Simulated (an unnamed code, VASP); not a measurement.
**ReS in VASP and in the unnamed code**

```
CELL_PARAMETERS angstrom
0.00000 2.48420 2.48420
2.48420 0.00000 2.48420
2.48420 2.48420 0.00000
ATOMIC_POSITIONS crystal
Re 0.00000 0.00000 0.00000
S 0.50000 0.50000 0.50000
```

Alike in both runs: functional r2SCAN; k mesh 14 × 14 × 14; occupations gaussian, width 0.1 eV; collinear spin.

The unnamed code relaxed the structure, and its values are those at the end. VASP's run is a single point on that final structure, the one shown.

|  | VASP | unnamed code |
| --- | --- | --- |
| version | VASP 6.6.1 | unnamed code |
| potentials or method | VASP PAW PBE potentials, release 64 (Re, S) | scalar-relativistic, plane waves, PAW |
| plane-wave cutoff (eV) | 520 | 500 |
| valence electrons in the cell | 13 | 21 |

|  | VASP | unnamed code | unnamed code less VASP |
| --- | --- | --- | --- |
| gap on the k mesh at the Fermi level (eV) | none | none | - |
| pressure (GPa) | 1.1 | 0.0 | -1.10 |
| net moment per atom (μB) | 0.99 | 0.99 | +0.002 |
| size of the moment on the site where the two differ most (μB) | 1.95 | 1.47 | -0.483 |

VASP's potentials were made for PBE, not for r2SCAN. Site moments also hang on the region over which each program counts them. A gap of «none» marks a metal or a gap that the smearing closes. VASP's potentials hold 13 valence electrons a cell and the unnamed code's 21, so a difference there can come from the potentials and not from the codes.

Neither program's run includes spin-orbit coupling.

How long it took:

- unnamed code: 34 s of wall time on 1 thread of a virtual AMD Turin (Zen 5), started by `dft run input.yaml --threads 1 --pin off --max-ram 2560MiB --backend cpu --events-out ev --progress --plain --runs-dir out`.

Each run was timed once on a shared host, so it is rough. The unnamed code's time covers its whole relaxation, of 2 steps. The unnamed code was a development build.
